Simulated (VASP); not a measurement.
# Ir (P6_3/mmc) in VASP: a series of runs

Ir is run at these levels: r2SCAN; tasks: single point, relaxation of cell and atoms.

Program: VASP 6.6.1. These are calculated values, not measurements. Logs are shortened: lines on timing, memory, paths and dates and some standing lists are left out, and cuts for length are marked.

**1. The cell of the first run**

It takes space group P6_3/mmc (No. 194, hexagonal). The conventional cell has a = 2.691 Å, b = 2.691 Å, c = 4.328 Å, α = 90.00°, β = 90.00°, γ = 120.00°. Within 3.5 Å of Ir (site symmetry -6m2) lie 12 Ir at 2.66 to 2.69 Å.

This isn't the form of Ir at room conditions, which is fcc.

**2. Single point, r2SCAN**

POSCAR

```
Ir
1.0
    2.6906838264      0.0000000000      0.0000000000
   -1.3453419132      2.3302005472      0.0000000000
    0.0000000000      0.0000000000      4.3277730203
Ir
2
Direct
    0.6666666667      0.3333333333      0.7500000000
    0.3333333333      0.6666666667      0.2500000000
```

INCAR.step1

```
SYSTEM = Ir
ALGO = Normal
EDIFF = 1E-4
ENCUT = 520
GGA = PE
ISMEAR = 0
LASPH = .True.
LCHARG = .False.
LREAL = .False.
LWAVE = .True.
NBANDS = 16
NELM = 80
PREC = Accurate
SIGMA = 0.1
```

INCAR.step2

```
SYSTEM = Ir
ALGO = Normal
EDIFF = 1E-6
ENCUT = 520
ISIF = 2
ISMEAR = 0
ISTART = 1
LASPH = .True.
LCHARG = .False.
LMIXTAU = .True.
LREAL = .False.
LWAVE = .False.
METAGGA = R2SCAN
NBANDS = 16
NELM = 80
PREC = Accurate
SIGMA = 0.1
```

KPOINTS

```
k-points
0
Gamma
  6 6 4
  0 0 0
```

Potentials or basis: VASP PAW PBE potentials, release 64 (Ir).

Run with:

```sh
cat potpaw_PBE.64/Ir/POTCAR > POTCAR
cp INCAR.step1 INCAR
mpirun -np 1 vasp_std > vasp.out
cp INCAR.step2 INCAR
mpirun -np 1 vasp_std > vasp.out
```

OUTCAR:

```text
SYSTEM = Ir
   EDIFF = 1E-6
   ENCUT = 520
   ISIF = 2
   ISMEAR = 0
   ISTART = 1
   LASPH = .True.
   LREAL = .False.
   METAGGA = R2SCAN
   NELM = 80
   PREC = Accurate

 ion  position               nearest neighbor table
   1  0.667  0.333  0.750-   2 2.66   2 2.66   2 2.66   2 2.66   2 2.66   2 2.66
   2  0.333  0.667  0.250-   1 2.66   1 2.66   1 2.66   1 2.66   1 2.66   1 2.66

  LATTYP: Found a hexagonal cell.
 ALAT       =     2.6906838264
 C/A-ratio  =     1.6084286745

  Lattice vectors:

 A1 = (   2.6906838264,   0.0000000000,   0.0000000000)
 A2 = (  -1.3453419132,   2.3302005472,   0.0000000000)
 A3 = (   0.0000000000,   0.0000000000,   4.3277730203)

Analysis of symmetry for initial positions (statically):
=====================================================================
 Subroutine PRICEL returns:
 Original cell was already a primitive cell.

 Routine SETGRP: Setting up the symmetry group for a
 hexagonal supercell.

 Subroutine GETGRP returns: Found 24 space group operations
 (whereof 12 operations were pure point group operations)
 out of a pool of 24 trial point group operations.

The static configuration has the point symmetry D_3d.
 The point group associated with its full space group is D_6h.

Analysis of symmetry for dynamics (positions and initial velocities):
=====================================================================
 Subroutine PRICEL returns:
 Original cell was already a primitive cell.

 Routine SETGRP: Setting up the symmetry group for a
 hexagonal supercell.

 Subroutine GETGRP returns: Found 24 space group operations
 (whereof 12 operations were pure point group operations)
 out of a pool of 24 trial point group operations.

The dynamic configuration has the point symmetry D_3d.
 The point group associated with its full space group is D_6h.

 Subroutine INISYM returns: Found 24 space group operations
 (whereof 12 operations are pure point group operations),
 and found     1 'primitive' translations

----------------------------------------------------------------------------------------

                                     Primitive cell

  volume of cell :      27.1344

  direct lattice vectors                    reciprocal lattice vectors
     2.690683826  0.000000000  0.000000000     0.371652734  0.214573806  0.000000000
    -1.345341913  2.330200547  0.000000000     0.000000000  0.429147612  0.000000000
     0.000000000  0.000000000  4.327773020     0.000000000  0.000000000  0.231065723

  length of vectors
     2.690683826  2.690683826  4.327773020     0.429147612  0.429147612  0.231065723

  position of ions in fractional coordinates (direct lattice)
     0.666666667  0.333333333  0.750000000
     0.333333333  0.666666667  0.250000000

  ion indices of the primitive-cell ions
   primitive index   ion index
                 1           1
                 2           2

----------------------------------------------------------------------------------------

 KPOINTS: k-points

Automatic generation of k-mesh.
 Grid dimensions read from file:
 generate k-points for:    6    6    4

 Generating k-lattice:

  Cartesian coordinates                     Fractional coordinates (reciprocal lattice)
     0.061942122  0.035762301  0.000000000     0.166666667  0.000000000  0.000000000
     0.000000000  0.071524602  0.000000000     0.000000000  0.166666667  0.000000000
     0.000000000  0.000000000  0.057766431     0.000000000  0.000000000  0.250000000

  Length of vectors
     0.071524602  0.071524602  0.057766431

  Shift w.r.t. Gamma in fractional coordinates (k-lattice)
     0.000000000  0.000000000  0.000000000

 Subroutine IBZKPT returns following result:
 ===========================================

 Found     21 irreducible k-points:

 Following reciprocal coordinates:
            Coordinates               Weight
  0.000000  0.000000  0.000000      1.000000
  0.166667  0.000000  0.000000      6.000000
  0.333333  0.000000  0.000000      6.000000
  0.500000 -0.000000  0.000000      3.000000
  0.166667  0.166667  0.000000      6.000000
  0.333333  0.166667  0.000000     12.000000
[... 13 lines left out ...]
  0.333333  0.166667  0.500000     12.000000
  0.333333  0.333333  0.500000      2.000000
   k-points           NKPTS =     21   k-points in BZ     NKDIM =     21   number of bands    NBANDS=     16
   number of dos      NEDOS =    301   number of ions     NIONS =      2
   total plane-waves  NPLWV =  12800
   dimension x,y,z NGX =    20 NGY =   20 NGZ =   32
   dimension x,y,z NGXF=    40 NGYF=   40 NGZF=   64
   ions per type =               2
   NGX,Y,Z   is equivalent  to a cutoff of  12.36, 12.36, 12.29 a.u.
   NGXF,Y,Z  is equivalent  to a cutoff of  24.71, 24.71, 24.58 a.u.
 SYSTEM =  Ir
   PREC   = accura    normal or accurate (medium, high low for compatibility)
   ISTART =      1    job   : 0-new  1-cont  2-samecut
   ICHARG =      0    charge: 1-file 2-atom 10-const
   ISPIN  =      1    spin polarized calculation?
   LNONCOLLINEAR =      F non collinear calculations
   LSORBIT =      F    spin-orbit coupling
   LASPH  =      T    aspherical Exc in radial PAW
   ENCUT  =  520.0 eV  38.22 Ry    6.18 a.u.   5.00  5.00  8.05*2*pi/ulx,y,z
   NELM   =     80;   NELMIN=  2; NELMDL=  0     # of ELM steps
   EDIFF  = 0.1E-05   stopping-criterion for ELM
   LREAL  =      F    real-space projection
   EDIFFG = 0.1E-04   stopping-criterion for IOM
   NSW    =      0    number of steps for IOM
   IBRION =     -1    ionic relax: 0-MD 1-quasi-New 2-CG
   NFREE  =      0    steps in history (QN), initial steepest desc. (CG)
   ISIF   =      2    stress and relaxation
   ISYM   =      2    0-nonsym 1-usesym 2-fastsym
   POTIM  = 0.5000    time-step for ionic-motion
   TEBEG  =    0.0;   TEEND  =   0.0 temperature during run
   PSTRESS=    0.0 pullay stress
   NELECT =      18.0000    total number of electrons
   NUPDOWN=      -1.0000    fix difference up-down
   EMIN   =  10.00;   EMAX   =-10.00  energy-range for DOS
   EFERMI =   0.00;   METHOD = LEGACY
   ISMEAR =     0;   SIGMA  =   0.10  broadening in eV -4-tet -1-fermi 0-gaus
   EFERMI_NEDOS =   21; number of points for ismear=-14 and -15
   IALGO  =     38    algorithm
   IMIX   =      4    mixing-type and parameters
     AMIX     =   0.40;   BMIX     =  1.00
     AMIX_MAG =   1.60;   BMIX_MAG =  1.00
  volume/ion in A,a.u.               =      13.57        91.56
  Fermi-wavevector in a.u.,A,eV,Ry     =   1.427772  2.698098 27.735923  2.038533
  Thomas-Fermi vector in A             =   2.547906
   LORBIT       =      0    0 simple, 1 ext, 2 COOP (PROOUT), +10 PAW based schemes
   METAGGA = R2SCAN    functional components
   LHFCALC =     F    Hartree Fock is set to
   AEXX    =    0.0000 exact exchange contribution
   IVDW    =     0    specifies the selected vdW correction
   LEPSILON=     F    determine dielectric tensor
   LRPA    =     F    only Hartree local field effects (RPA)
 non-spin polarized calculation
 Gauss-broadening in eV      SIGMA  =   0.10
  energy-cutoff  :      520.00
  volume of cell :       27.13
 maximum number of plane-waves:       756
 NGX is ok and might be reduce to    20
   NGX =  9   NGY =  9   NGZ = 17

 number of electron      18.0000000 magnetization

 Free energy of the ion-electron system (eV)
  ---------------------------------------------------
  ext. energy  EPLUGINS =         0.00000000
  ---------------------------------------------------
  free energy    TOTEN  =      -104.42867492 eV

  energy without entropy =     -104.42017319  energy(sigma->0) =     -104.42442406

 E-fermi :  10.8646     XC(G=0): -15.6308

 val. band max:       10.8206507734   @ k =   0.5000  -0.0000   0.2500
 cond. band min:      11.0116067973   @ k =   0.1667   0.0000   0.5000
 fundamental gap:      0.1909560239
 Fermi energy:        10.8646084452

 k-point     1 :       0.0000    0.0000    0.0000
  band No.  band energies     occupation
      1      -1.0862      2.00000
      2       2.0674      2.00000
      3       6.7494      2.00000
      4       6.8013      2.00000
      5       6.8013      2.00000
      6       7.5567      2.00000
[... 8 lines left out ...]
     15      28.4614      0.00000
     16      29.5944      0.00000

 k-point     2 :       0.1667    0.0000    0.0000
  band No.  band energies     occupation
      1       0.0307      2.00000
      2       2.9599      2.00000
      3       5.7018      2.00000
      4       6.6461      2.00000
      5       6.9691      2.00000
      6       7.6835      2.00000
[... 8 lines left out ...]
     15      29.3697      0.00000
     16      30.0682      0.00000

 k-point     3 :       0.3333    0.0000    0.0000
  band No.  band energies     occupation
      1       2.2067      2.00000
      2       3.1703      2.00000
      3       4.2553      2.00000
      4       6.0491      2.00000
      5       6.7515      2.00000
      6       7.0679      2.00000
[... 8 lines left out ...]
     15      25.8748      0.00000
     16      26.6656      0.00000

 k-point     4 :       0.5000   -0.0000    0.0000
  band No.  band energies     occupation
      1       2.6497      2.00000
      2       2.8760      2.00000
      3       3.3908      2.00000
      4       6.3695      2.00000
      5       7.1243      2.00000
      6       7.2430      2.00000
[... 8 lines left out ...]
     15      23.2666      0.00000
     16      23.4613      0.00000

 k-point     5 :       0.1667    0.1667    0.0000
  band No.  band energies     occupation
      1       1.8785      2.00000
      2       4.0533      2.00000
      3       4.8170      2.00000
      4       4.9191      2.00000
      5       6.5093      2.00000
      6       6.7984      2.00000
[... 8 lines left out ...]
     15      24.9802      0.00000
     16      28.1952      0.00000

 k-point     6 :       0.3333    0.1667    0.0000
  band No.  band energies     occupation
      1       3.5103      2.00000
      2       3.6110      2.00000
      3       3.6252      2.00000
      4       5.9017      2.00000
      5       6.1492      2.00000
      6       7.1135      2.00000
[... 8 lines left out ...]
     15      22.8622      0.00000
     16      26.8083      0.00000

 k-point     7 :       0.3333    0.3333    0.0000
  band No.  band energies     occupation
      1       3.4098      2.00000
      2       4.5427      2.00000
      3       4.5427      2.00000
      4       5.3985      2.00000
      5       6.3380      2.00000
      6       6.3380      2.00000
[... 8 lines left out ...]
     15      25.9534      0.00000
     16      25.9534      0.00000

 k-point     8 :       0.0000    0.0000    0.2500
  band No.  band energies     occupation
      1      -0.3303      2.00000
      2       2.1089      2.00000
      3       6.4088      2.00000
      4       6.5559      2.00000
      5       6.5559      2.00000
      6       7.1789      2.00000
[... 8 lines left out ...]
     15      27.8910      0.00000
     16      30.5406      0.00000

 k-point     9 :       0.1667    0.0000    0.2500
  band No.  band energies     occupation
      1       0.7038      2.00000
      2       3.1056      2.00000
      3       5.6357      2.00000
      4       5.8600      2.00000
      5       6.3447      2.00000
      6       7.2049      2.00000
[... 8 lines left out ...]
     15      28.7800      0.00000
     16      29.2917      0.00000
[... 115 lines left out ...]
 k-point    16 :       0.1667    0.0000    0.5000
  band No.  band energies     occupation
      1       2.3245      2.00000
      2       2.3245      2.00000
      3       5.2641      2.00000
      4       5.2641      2.00000
      5       6.6070      2.00000
      6       6.6070      2.00000
[... 8 lines left out ...]
     15      28.6050      0.00000
     16      28.6050      0.00000

 k-point    17 :       0.3333    0.0000    0.5000
  band No.  band energies     occupation
      1       2.7622      2.00000
      2       2.7622      2.00000
      3       4.7746      2.00000
      4       4.7746      2.00000
      5       7.8851      2.00000
      6       7.8851      2.00000
[... 8 lines left out ...]
     15      27.8611      0.00000
     16      27.8611      0.00000

 k-point    18 :       0.5000   -0.0000    0.5000
  band No.  band energies     occupation
      1       2.4288      2.00000
      2       2.4288      2.00000
      3       4.4233      2.00000
      4       4.4233      2.00000
      5       8.6233      2.00000
      6       8.6233      2.00000
[... 8 lines left out ...]
     15      27.8208      0.00000
     16      27.8208      0.00000

 k-point    19 :       0.1667    0.1667    0.5000
  band No.  band energies     occupation
      1       3.2302      2.00000
      2       3.2302      2.00000
      3       5.1861      2.00000
      4       5.1861      2.00000
      5       6.0744      2.00000
      6       6.0744      2.00000
[... 8 lines left out ...]
     15      28.0977      0.00000
     16      28.0977      0.00000

 k-point    20 :       0.3333    0.1667    0.5000
  band No.  band energies     occupation
      1       3.1516      2.00000
      2       3.1516      2.00000
      3       5.0005      2.00000
      4       5.0005      2.00000
      5       7.0583      2.00000
      6       7.0583      2.00000
[... 8 lines left out ...]
     15      25.7526      0.00000
     16      25.7526      0.00000

 k-point    21 :       0.3333    0.3333    0.5000
  band No.  band energies     occupation
      1       4.0192      2.00000
      2       4.0192      2.00000
      3       5.0102      2.00000
      4       5.0102      2.00000
      5       6.4735      2.00000
      6       6.4735      2.00000
[... 8 lines left out ...]
     15      21.8029      0.00000
     16      21.8029      0.00000

------------------------ aborting loop because EDIFF is reached ----------------------------------------

  FORCE on cell =-STRESS in cart. coord.  units (eV):
  Direction    XX          YY          ZZ          XY          YZ          ZX
  --------------------------------------------------------------------------------------
  -------------------------------------------------------------------------------------
  Total        4.2776764      4.2776764      3.8596956      0.0000000      0.0000000      0.0000000
  in kB      252.5794829    252.5794829    227.8994066      0.0000000      0.0000000      0.0000000
  external PRESSURE =     244.3527908 kB  Pullay stress =       0.0000000 kB

 VOLUME and BASIS-vectors are now :
 -----------------------------------------------------------------------------
  energy-cutoff  :      520.00
  volume of cell :       27.13
      direct lattice vectors                 reciprocal lattice vectors
     2.690683826  0.000000000  0.000000000     0.371652734  0.214573806  0.000000000
    -1.345341913  2.330200547  0.000000000     0.000000000  0.429147612  0.000000000
     0.000000000  0.000000000  4.327773020     0.000000000  0.000000000  0.231065723

 POSITION                                       TOTAL-FORCE (eV/Angst)
 -----------------------------------------------------------------------------------
      1.34534      0.77673      3.24583        -0.000000      0.000000      0.000000
     -0.00000      1.55347      1.08194         0.000000      0.000000      0.000000
 -----------------------------------------------------------------------------------
    total drift:                               -0.000000      0.000000     -0.000000

  FREE ENERGIE OF THE ION-ELECTRON SYSTEM (eV)
  ---------------------------------------------------
  free  energy   TOTEN  =      -104.4286749230 eV

  energy  without entropy=     -104.4201731882  energy(sigma->0) =     -104.42442406
```

Run time: 22 s. Hardware: 1 thread of AMD EPYC 9R45 (Zen 5), shared host; peak memory 0.11 GiB.

What came out:

```
Free energy            : -104.4287 eV
Pressure               : 24.4 GPa
Band gap on the k mesh : zero (bands 9 and 10 overlap by 3.72 eV)
```

Caveat: the k points lie up to 0.45 Å⁻¹ apart, too coarse for converged energies and pressures of a metal; the PAW data sets were made with another functional, which shifts forces and pressure a little; spin-orbit coupling is left out, which moves the levels of the heavy elements.

**3. Single point, r2SCAN**

This run uses another cell than the first one, of 14.26 Å³/atom.

POSCAR

```
Ir
1.0
    2.7232864412      0.0000000000      0.0000000000
   -1.3616432206      2.3584352398      0.0000000000
    0.0000000000      0.0000000000      4.4408142772
Ir
2
Direct
    0.6666666667      0.3333333333      0.7500000000
    0.3333333333      0.6666666667      0.2500000000
```

INCAR.step1

```
PREC = Accurate ; ENCUT = 520
ISMEAR = 0 ; SIGMA = 0.1
LREAL = F ; LASPH = T
NELM = 60 ; NBANDS = 16
GGA = PE ; ALGO = Normal
EDIFF = 1E-4 ; LWAVE = T
LCHARG = F
```

INCAR.step2

```
PREC = Accurate ; ENCUT = 520
EDIFF = 1E-7 ; ISMEAR = 0
SIGMA = 0.1 ; LREAL = F
LASPH = T ; NELM = 60
ALGO = Normal ; ISIF = 2
LWAVE = F ; LCHARG = F
METAGGA = R2SCAN ; LMIXTAU = T
NBANDS = 16 ; ISTART = 1
```

KPOINTS

```
Automatic mesh
0
Gamma
  12 12 6
```

Potentials or basis: VASP PAW PBE potentials, release 64 (Ir).

Run with:

```sh
cat potpaw_PBE.64/Ir/POTCAR > POTCAR
cp INCAR.step1 INCAR
mpirun -np 1 vasp_std > vasp.out
cp INCAR.step2 INCAR
mpirun -np 1 vasp_std > vasp.out
```

Run time: 66 s. Hardware: 1 thread of AMD EPYC 9R45 (Zen 5), shared host; peak memory 0.13 GiB.

The run converged. Its results:

- Free energy: -104.5675 eV
- Pressure: 2.5 GPa
- Band gap on the k mesh: zero (bands 9 and 10 overlap by 3.44 eV)

Stress tensor (GPa, compression positive):
```
2.20 0.00 0.00
0.00 2.20 0.00
0.00 0.00 3.03
```

Levels at points of the mesh, in eV from the Fermi level:
| k point | band 5 | band 6 | band 7 | band 8 | band 9 | band 10 | band 11 | band 12 | band 13 | band 14 |
| --- | --- | --- | --- | --- | --- | --- | --- | --- | --- | --- |
| (0.00, 0.00, 0.00) | -3.96 | -3.30 | -3.30 | -2.42 | -2.42 | -0.84 | 0.27 | 0.27 | 7.31 | 15.15 |
| (0.50, 0.00, 0.00) | -3.73 | -3.51 | -3.11 | 0.76 | 0.95 | 1.17 | 3.07 | 4.61 | 8.65 | 10.64 |
| (0.00, 0.00, 0.50) | -4.08 | -4.08 | -4.08 | -4.08 | -0.50 | -0.50 | -0.50 | -0.50 | 14.35 | 14.35 |
| (0.50, 0.00, 0.50) | -2.19 | -2.19 | -0.97 | -0.97 | 1.00 | 1.00 | 2.10 | 2.10 | 8.05 | 8.05 |

Caveat: the PAW data sets were made with another functional, which shifts forces and pressure a little; spin-orbit coupling is left out, which moves the levels of the heavy elements.

(Part 1 of 2 ends here.)
